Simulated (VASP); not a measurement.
# Mg6ZrN (P4/nmm) in VASP: relaxation of cell and atoms with PBE

Aim: the relaxation of cell and atoms of Mg6ZrN with PBE.

All numbers are computed with VASP 6.6.1; they aren't measurements. Logs are shortened: lines on timing, memory, paths and dates and some standing lists are left out, and cuts for length are marked.

### 1 The cell of the first run

It takes space group P4/nmm (No. 129, tetragonal). The conventional cell has a = 3.246 Å, b = 3.246 Å, c = 30.750 Å, α = 90.00°, β = 90.00°, γ = 90.00°. Mg (site symmetry 4mm) has 12 Mg at 3.17 to 3.25 Å within 4.2 Å. Mg (site symmetry 4mm) has 12 Mg at 3.18 to 3.25 Å within 4.2 Å. Mg (site symmetry 4mm) has 12 Mg at 3.13 to 3.25 Å within 4.1 Å. Within 4.4 Å of Mg (site symmetry 4mm) lie 14 Mg at 3.16 to 4.39 Å. Mg (site symmetry 4mm) has 14 Mg at 3.17 to 4.39 Å within 4.4 Å. Mg (site symmetry 4mm) has 1 N at 2.25 Å within 3.0 Å. Within 3.0 Å of Zr (site symmetry 4mm) lie 5 N at 2.23 to 2.30 Å. N (site symmetry 4mm) has 5 Zr at 2.23 to 2.30 Å and 1 Mg at 2.25 Å within 3.0 Å.

### 2 Relaxation of cell and atoms, PBE

Input file INCAR:

```
SYSTEM = Mg6ZrN
PREC = Accurate
ENCUT = 800
EDIFF = 1E-7
ISMEAR = 0
SIGMA = 0.1
LREAL = .False.
LASPH = .True.
NELM = 120
ALGO = Normal
ISIF = 3
LWAVE = .False.
LCHARG = .False.
GGA = PE
IBRION = 2
NSW = 100
EDIFFG = -0.01
GGA_COMPAT = .False.
NELMIN = 4
KPAR = 8
```

Input file KPOINTS:

```
regular mesh
0
Gamma
  10 10 1
  0 0 0
```

Input file POSCAR:

```
Mg6ZrN
1.0
    3.2457075073      0.0000000000      0.0000000000
    0.0000000000      3.2457075073      0.0000000000
    0.0000000000      0.0000000000     30.7500147063
Mg Zr N
12 2 2
Direct
    0.5000000000      0.0000000000      0.6072739597
    0.0000000000      0.5000000000      0.5357805612
    0.0000000000      0.5000000000      0.3927260403
    0.5000000000      0.0000000000      0.4642194388
    0.0000000000      0.5000000000      0.8204854767
    0.5000000000      0.0000000000      0.7499085028
    0.0000000000      0.5000000000      0.6785583927
    0.0000000000      0.5000000000      0.1101412621
    0.5000000000      0.0000000000      0.8898587379
    0.5000000000      0.0000000000      0.1795145233
    0.0000000000      0.5000000000      0.2500914972
    0.5000000000      0.0000000000      0.3214416073
    0.0000000000      0.5000000000      0.9644034751
    0.5000000000      0.0000000000      0.0355965249
    0.0000000000      0.5000000000      0.0369810518
    0.5000000000      0.0000000000      0.9630189482
```

Potentials or basis: VASP PAW PBE potentials, release 64 (Mg, Zr_sv, N).

The run is started by

```bash
$ cat potpaw_PBE.64/Mg/POTCAR potpaw_PBE.64/Zr_sv/POTCAR potpaw_PBE.64/N/POTCAR > POTCAR
$ mpirun -np 8 vasp_std > vasp.out
```

OUTCAR:

```text
SYSTEM = Mg6ZrN
   PREC = Accurate
   ENCUT = 800
   EDIFF = 1E-7
   ISMEAR = 0
   LREAL = .False.
   LASPH = .True.
   NELM = 120
   ISIF = 3
   GGA = PE
   IBRION = 2
   NSW = 100
   EDIFFG = -0.01
   NELMIN = 4

 ion  position               nearest neighbor table
   1  0.500  0.000  0.607-   7 3.17   7 3.17   7 3.17   7 3.17   2 3.18   2 3.18   2 3.18   2 3.18

   2  0.000  0.500  0.536-   1 3.18   1 3.18   1 3.18   1 3.18   4 3.18   4 3.18   4 3.18   4 3.18

   3  0.000  0.500  0.393-  12 3.17  12 3.17  12 3.17  12 3.17   4 3.18   4 3.18   4 3.18   4 3.18
[... 17 lines left out ...]
  12  0.500  0.000  0.321-   3 3.17   3 3.17   3 3.17   3 3.17  11 3.18  11 3.18  11 3.18  11 3.18

  13  0.000  0.500  0.964-  15 2.23  16 2.30  16 2.30  16 2.30  16 2.30  14 3.17  14 3.17  14 3.17
                            14 3.17   9 3.24   9 3.24   9 3.24   9 3.24
  14  0.500  0.000  0.036-  16 2.23  15 2.30  15 2.30  15 2.30  15 2.30  13 3.17  13 3.17  13 3.17
                            13 3.17   8 3.24   8 3.24   8 3.24   8 3.24
  15  0.000  0.500  0.037-  13 2.23   8 2.25  14 2.30  14 2.30  14 2.30  14 2.30
  16  0.500  0.000  0.963-  14 2.23   9 2.25  13 2.30  13 2.30  13 2.30  13 2.30

  LATTYP: Found a simple tetragonal cell.
 ALAT       =     3.2457075073
 C/A-ratio  =     9.4740560069

  Lattice vectors:

 A1 = (   3.2457075073,   0.0000000000,   0.0000000000)
 A2 = (   0.0000000000,   3.2457075073,   0.0000000000)
 A3 = (   0.0000000000,   0.0000000000,  30.7500147063)

Analysis of symmetry for initial positions (statically):
=====================================================================
 Subroutine PRICEL returns:
 Original cell was already a primitive cell.

 Routine SETGRP: Setting up the symmetry group for a
 simple tetragonal supercell.

 Subroutine GETGRP returns: Found 16 space group operations
 (whereof  8 operations were pure point group operations)
 out of a pool of 16 trial point group operations.

The static configuration has the point symmetry D_2d.
 The point group associated with its full space group is D_4h.

Analysis of symmetry for dynamics (positions and initial velocities):
=====================================================================
 Subroutine PRICEL returns:
 Original cell was already a primitive cell.

 Routine SETGRP: Setting up the symmetry group for a
 simple tetragonal supercell.

 Subroutine GETGRP returns: Found 16 space group operations
 (whereof  8 operations were pure point group operations)
 out of a pool of 16 trial point group operations.

The dynamic configuration has the point symmetry D_2d.
 The point group associated with its full space group is D_4h.
[... 127 lines left out ...]
   IBRION =      2    ionic relax: 0-MD 1-quasi-New 2-CG
   NFREE  =      1    steps in history (QN), initial steepest desc. (CG)
   ISIF   =      3    stress and relaxation
   ISYM   =      2    0-nonsym 1-usesym 2-fastsym
   POTIM  = 0.5000    time-step for ionic-motion
   TEBEG  =    0.0;   TEEND  =   0.0 temperature during run
   PSTRESS=    0.0 pullay stress
   NELECT =      58.0000    total number of electrons
   NUPDOWN=      -1.0000    fix difference up-down
   EMIN   =  10.00;   EMAX   =-10.00  energy-range for DOS
   EFERMI =   0.00;   METHOD = LEGACY
   ISMEAR =     0;   SIGMA  =   0.10  broadening in eV -4-tet -1-fermi 0-gaus
   EFERMI_NEDOS =   21; number of points for ismear=-14 and -15
   IALGO  =     38    algorithm
   IMIX   =      4    mixing-type and parameters
     AMIX     =   0.40;   BMIX     =  1.00
     AMIX_MAG =   1.60;   BMIX_MAG =  1.00
  volume/ion in A,a.u.               =      20.25       136.63
  Fermi-wavevector in a.u.,A,eV,Ry     =   0.922705  1.743659 11.583786  0.851384
  Thomas-Fermi vector in A             =   2.048261
   LORBIT       =      0    0 simple, 1 ext, 2 COOP (PROOUT), +10 PAW based schemes
   GGA     = PE    functional components
   LHFCALC =     F    Hartree Fock is set to
   AEXX    =    0.0000 exact exchange contribution
   IVDW    =     0    specifies the selected vdW correction
   LEPSILON=     F    determine dielectric tensor
   LRPA    =     F    only Hartree local field effects (RPA)
 conjugate gradient relaxation of ions
 non-spin polarized calculation
 Gauss-broadening in eV      SIGMA  =   0.10
  energy-cutoff  :      800.00
  volume of cell :      323.94
 maximum number of plane-waves:     16757
 NGX is ok and might be reduce to    30

--------------------------------------- Ionic step        1  -------------------------------------------

 number of electron      58.0000001 magnetization

 Free energy of the ion-electron system (eV)
  ---------------------------------------------------
  ext. energy  EPLUGINS =         0.00000000
  ---------------------------------------------------
  free energy    TOTEN  =       -57.91303696 eV

  energy without entropy =      -57.87177628  energy(sigma->0) =      -57.89240662

------------------------ aborting loop because EDIFF is reached ----------------------------------------

  FORCE on cell =-STRESS in cart. coord.  units (eV):
  Direction    XX          YY          ZZ          XY          YZ          ZX
  --------------------------------------------------------------------------------------
  -------------------------------------------------------------------------------------
  Total       -0.9671151     -0.9671151      0.3347697      0.0000000      0.0000000      0.0000000
  in kB       -4.7832675     -4.7832675      1.6557417      0.0000000      0.0000000      0.0000000
  external PRESSURE =      -2.6369311 kB  Pullay stress =       0.0000000 kB
[... 131 lines left out ...]
  FREE ENERGIE OF THE ION-ELECTRON SYSTEM (eV)
  ---------------------------------------------------
  free  energy   TOTEN  =       -57.9170889923 eV

  energy  without entropy=      -57.8755941055  energy(sigma->0) =      -57.89634155

[... ionic steps 4 to 10 ...]

--------------------------------------- Ionic step       11  -------------------------------------------

 number of electron      58.0000001 magnetization

------------------------ aborting loop because EDIFF is reached ----------------------------------------
[... 95 lines left out ...]
--------------------------------------- Ionic step       13  -------------------------------------------

 number of electron      58.0000001 magnetization

 Free energy of the ion-electron system (eV)
  ---------------------------------------------------
  ext. energy  EPLUGINS =         0.00000000
  ---------------------------------------------------
  free energy    TOTEN  =       -57.91845765 eV

  energy without entropy =      -57.87683482  energy(sigma->0) =      -57.89764623

 E-fermi :   4.0448     XC(G=0):  -9.1021

 val. band max:        4.0377062672   @ k =   0.5000   0.2000   0.0000
 cond. band min:       4.0476578531   @ k =   0.4000   0.2000   0.0000
 fundamental gap:      0.0099515859
 Fermi energy:         4.0447807531

 k-point     1 :       0.0000    0.0000    0.0000
  band No.  band energies     occupation
      1     -45.4613      2.00000
      2     -45.3413      2.00000
      3     -23.8528      2.00000
      4     -23.3867      2.00000
      5     -23.3867      2.00000
      6     -23.3256      2.00000
[... 893 lines left out ...]
  FREE ENERGIE OF THE ION-ELECTRON SYSTEM (eV)
  ---------------------------------------------------
  free  energy   TOTEN  =       -57.9184576504 eV

  energy  without entropy=      -57.8768348170  energy(sigma->0) =      -57.89764623

 reached required accuracy - stopping structural energy minimisation
```

OSZICAR:

```text
N       E                     dE             d eps       ncg     rms          rms(c)
DAV:   1     0.468632563086E+03    0.46863E+03   -0.29048E+04  1596   0.176E+03
DAV:   2    -0.920949002373E+01   -0.47784E+03   -0.45766E+03  2192   0.327E+02
DAV:   3    -0.626305174733E+02   -0.53421E+02   -0.52401E+02  2312   0.111E+02
[... 141 lines left out ...]
DAV:   4    -0.579184644735E+02    0.19310E-05   -0.15142E-04  1952   0.352E-02    0.926E-03
DAV:   5    -0.579184582149E+02    0.62586E-05   -0.38617E-05  2180   0.222E-02    0.378E-03
DAV:   6    -0.579184580255E+02    0.18941E-06   -0.19496E-06  2080   0.636E-03    0.225E-03
DAV:   7    -0.579184576579E+02    0.36754E-06   -0.30570E-07  1604   0.266E-03    0.468E-04
DAV:   8    -0.579184576504E+02    0.75429E-08   -0.66987E-08  1140   0.134E-03
  13 F= -.57918458E+02 E0= -.57897646E+02  d E =-.609651E-04
```

CONTCAR:

```text
Mg6ZrN
   1.00000000000000
     3.2329363532064108    0.0000000000000000    0.0000000000000000
     0.0000000000000000    3.2329363532064108    0.0000000000000000
     0.0000000000000000    0.0000000000000000   30.9013323153652664
  Mg              Zr              N
    12     2     2
Direct
     0.5000000000000000    0.0000000000000000    0.6071283086228709
     0.0000000000000000    0.5000000000000000    0.5355841809935789
     0.0000000000000000    0.5000000000000000    0.3928716913771290
     0.5000000000000000    1.0000000000000000    0.4644158190064210
     0.0000000000000000    0.5000000000000000    0.8211679756996378
     0.5000000000000000    1.0000000000000000    0.7502362511844353
[... 8 lines left out ...]
     0.0000000000000000    0.5000000000000000    0.0369906206053321
     0.5000000000000000    0.0000000000000000    0.9630093793946680

  0.00000000E+00  0.00000000E+00  0.00000000E+00
  0.00000000E+00  0.00000000E+00  0.00000000E+00
  0.00000000E+00  0.00000000E+00  0.00000000E+00
  0.00000000E+00  0.00000000E+00  0.00000000E+00
  0.00000000E+00  0.00000000E+00  0.00000000E+00
  0.00000000E+00  0.00000000E+00  0.00000000E+00
[... 8 lines left out ...]
  0.00000000E+00  0.00000000E+00  0.00000000E+00
  0.00000000E+00  0.00000000E+00  0.00000000E+00
```

Wall time 19 min (8 MPI ranks of Intel Xeon Platinum 8559C (Emerald Rapids), shared host); peak memory 0.93 GiB.

What came out:

- Free energy: -57.9185 eV
- Relaxed volume: 20.19 Å³/atom
- Relaxed cell: a = 3.233 Å, b = 3.233 Å, c = 30.901 Å, α = 90.00°, β = 90.00°, γ = 90.00°
- Space group after relaxing (to 0.1 Å): P4/nmm (No. 129)
- Energy gained by relaxing: 0.3 meV/atom
- Ionic steps: 13
- Pressure after relaxing: 0.0 GPa
- Largest force after relaxing: 0.007 eV/Å
- Band gap on the k mesh: zero (bands 29 and 30 overlap by 1.80 eV)

Forces in eV/Å, atoms in the order of the input:
```
Mg   0.000  0.000  0.005
Mg   0.000  0.000  0.006
Mg   0.000  0.000 -0.005
Mg   0.000  0.000 -0.006
Mg   0.000  0.000  0.002
Mg   0.000  0.000  0.007
Mg   0.000  0.000  0.002
Mg   0.000  0.000  0.003
Mg   0.000  0.000 -0.003
Mg   0.000  0.000 -0.002
Mg   0.000  0.000 -0.007
Mg   0.000  0.000 -0.002
Zr   0.000  0.000  0.005
Zr   0.000  0.000 -0.005
N    0.000  0.000 -0.003
N    0.000  0.000  0.003
```

The path:
```
step  energy change (eV)  largest force (eV/Å)  pressure (GPa)  volume (Å³)
   1              0.0000                0.0813           -0.26       323.94
   2             -0.0040                0.0303            0.05       322.38
   3             -0.0041                0.0292            0.11       322.10
   4             -0.0046                0.0307            0.02       322.58
   5             -0.0047                0.0453           -0.02       322.78
   6             -0.0049                0.0149           -0.01       322.81
   7             -0.0049                0.0161            0.00       322.83
   8             -0.0050                0.0147            0.00       322.86
   9             -0.0052                0.0105           -0.01       322.96
  10             -0.0053                0.0126           -0.03       323.15
  11             -0.0054                0.0108            0.03       322.92
  12             -0.0054                0.0108            0.03       322.92
  13             -0.0054                0.0073            0.02       322.98
```

Final structure:
```
CELL_PARAMETERS angstrom
3.23294 0.00000 0.00000
0.00000 3.23294 0.00000
0.00000 0.00000 30.90133
ATOMIC_POSITIONS crystal
Mg 0.50000 0.00000 0.60713
Mg 0.00000 0.50000 0.53558
Mg 0.00000 0.50000 0.39287
Mg 0.50000 0.00000 0.46442
Mg 0.00000 0.50000 0.82117
Mg 0.50000 0.00000 0.75024
Mg 0.00000 0.50000 0.67876
Mg 0.00000 0.50000 0.10996
Mg 0.50000 0.00000 0.89004
Mg 0.50000 0.00000 0.17883
Mg 0.00000 0.50000 0.24976
Mg 0.50000 0.00000 0.32124
Zr 0.00000 0.50000 0.96439
Zr 0.50000 0.00000 0.03561
N 0.00000 0.50000 0.03699
N 0.50000 0.00000 0.96301
```

Levels at points of the mesh, in eV from the Fermi level:
```csv
k point,band 26,band 27,band 28,band 29,band 30,band 31,band 32,band 33
"(0.00, 0.00, 0.00)",-2.87,-1.76,-1.32,-1.16,0.24,0.51,0.76,0.76
"(0.50, 0.00, 0.00)",-2.32,-1.83,-1.83,-1.07,-1.07,-0.33,-0.33,0.20
"(0.50, 0.50, 0.00)",0.16,0.61,0.61,0.73,0.73,0.78,0.78,0.84
```
